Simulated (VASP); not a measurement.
GaN:

```
CELL_PARAMETERS angstrom
3.18000 0.00000 0.00000
-1.59000 2.75396 0.00000
0.00000 0.00000 5.16600
ATOMIC_POSITIONS crystal
Ga 0.33333 0.66667 0.00000
Ga 0.66667 0.33333 0.50000
N 0.33333 0.66667 0.37500
N 0.66667 0.33333 0.87500
```

```yaml
Program: VASP 6.6.1
Task: relaxation of cell and atoms
Functional: PBE
Potentials_or_basis: VASP PAW PBE potentials, release 64 (Ga_d, N)
Cutoff: 600 eV
k_mesh: 15 × 15 × 8
Occupations: gaussian, width 0.02 eV
Spin: no spin polarisation
```

At the start: pressure 7.2 GPa; volume 11.31 Å³/atom.

How do energy, volume and symmetry change on relaxing?

Over 8 steps the energy falls by 10.1 meV/atom and the volume is 11.76 Å³/atom (+3.9 %); space group P6_3mc (No. 186, to 0.1 Å) before and after.

Step by step:
```tsv
step	energy change (eV)	largest force (eV/Å)	pressure (GPa)	volume (Å³)
1	0.0000	0.1347	7.18	45.24
2	-0.0117	0.0620	-5.19	48.64
3	-0.0403	0.0111	-0.01	47.03
4	-0.0402	0.0131	0.13	46.99
5	-0.0403	0.0075	0.12	46.99
6	-0.0403	0.0042	0.12	46.99
7	-0.0403	0.0000	-0.07	47.04
8	-0.0403	0.0016	0.01	47.03
```

Final structure:
```xyz
4
Lattice="3.2180 0.0000 0.0000 -1.6090 2.7869 0.0000 0.0000 0.0000 5.2438" Properties=species:S:1:pos:R:3 pbc="T T T"
Ga    0.0000    1.8579    5.2394
Ga    1.6090    0.9290    2.6175
N     0.0000    1.8579    1.9708
N     1.6090    0.9290    4.5927
```

Timing: the PBE cell relaxation behind this (4 atoms in its input) took 21 min on one MPI rank of virtual AMD Turin. The command was `mpirun -np 1 vasp_std > vasp.out`. The host was shared with other jobs, which can slow a run.
